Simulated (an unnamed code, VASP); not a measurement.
## Two plane-wave programs on Pd4Pt

INCAR

```
PREC = Accurate
ENCUT = 600
EDIFF = 1E-7
ISMEAR = 0
SIGMA = 0.2
LREAL = F
LASPH = T
NELM = 80
ALGO = Fast
ISIF = 3
LWAVE = F
LCHARG = F
GGA = PE
IBRION = 2
NSW = 36
EDIFFG = -0.08
```

File KPOINTS:

```
Automatic mesh
0
Gamma
  4 4 3
```

POSCAR

```
Pd4Pt
1.0
    4.1219038500      0.0000000000      0.0000000000
    0.0000000000      4.1219038500      0.0000000000
    0.0000000000      0.0000000000      5.3172461700
Pd Pt
4 1
Direct
    0.0000000000      0.5000000000      0.0000000000
    0.5000000000      0.0000000000      0.0000000000
    0.0000000000      0.5000000000      0.5000000000
    0.5000000000      0.0000000000      0.5000000000
    0.5000000000      0.5000000000      0.0000000000
```

Input for the unnamed code:

```yaml
crystal:
  lattice:
    - [4.12190385, 0.0, 0.0]
    - [0.0, 4.12190385, 0.0]
    - [0.0, 0.0, 5.31724617]
  atoms:
    - { symbol: Pd, position: [0.0, 0.5, 0.0] }
    - { symbol: Pd, position: [0.5, 0.0, 0.0] }
    - { symbol: Pd, position: [0.0, 0.5, 0.5] }
    - { symbol: Pd, position: [0.5, 0.0, 0.5] }
    - { symbol: Pt, position: [0.5, 0.5, 0.0] }
basis:
  ecutwfc: 420
kpoints:
  mp_grid: { grid: [4, 4, 3] }
hamiltonian:
  xc: pbe
scf:
  occupations: { method: gaussian, width: 0.2 }
  lower_state_search: "off"
output:
  forces: true
  stress: true
  eigenvalues: true
relax:
  adjacent_minimum: "off"
  f_tol: 0.08
  max_steps: 16
  cell: { stress_tol: 0.8 }
```

Alike in both runs: task relaxation of cell and atoms; functional PBE; k mesh 4 × 4 × 3; occupations gaussian, width 0.2 eV; no spin polarisation.

```csv
,VASP,unnamed code
version,VASP 6.6.1,unnamed code
potentials or method,"VASP PAW PBE potentials, release 64 (Pd, Pt)","scalar-relativistic, plane waves, PAW"
plane-wave cutoff (eV),600,420
valence electrons in the cell,50,90
```

|  | VASP | unnamed code | unnamed code less VASP |
| --- | --- | --- | --- |
| gap on the k mesh at the Fermi level, each at its own relaxed structure (eV) | none | none | - |
| relaxed volume (Å³/atom) | 24.05 | 24.15 | +0.095 |
| relaxed length of the cell vector where the two differ most in proportion (Å) | 4.839 | 4.846 | +0.0066 |

A gap of «none» marks a metal or a gap that the smearing closes. VASP's potentials hold 50 valence electrons a cell and the unnamed code's 90, so a difference there can come from the potentials and not from the codes.

The k mesh is coarse, so the values compare programs but aren't converged. Spin-orbit coupling is off throughout. Noted on VASP's run: the volume moved by over 15 %.

Run times:

|  | unnamed code | VASP |
| --- | --- | --- |
| wall time | 31 s | not given |
| run on | 1 thread | 1 core |
| processor | Intel Xeon Platinum 8488C (Sapphire Rapids) | AMD EPYC 7R43 (Zen 3) |
| launch command | `dft run input.yaml --threads 1 --pin off --max-ram 2560MiB --backend cpu --events-out ev --progress --plain --runs-dir out` | `mpirun -np 1 vasp_std > vasp.out` |

Each run was timed once on a shared host, so it is rough. The unnamed code's time covers its whole relaxation, of 10 steps. The unnamed code was a development build. These times show the scale of the cost.
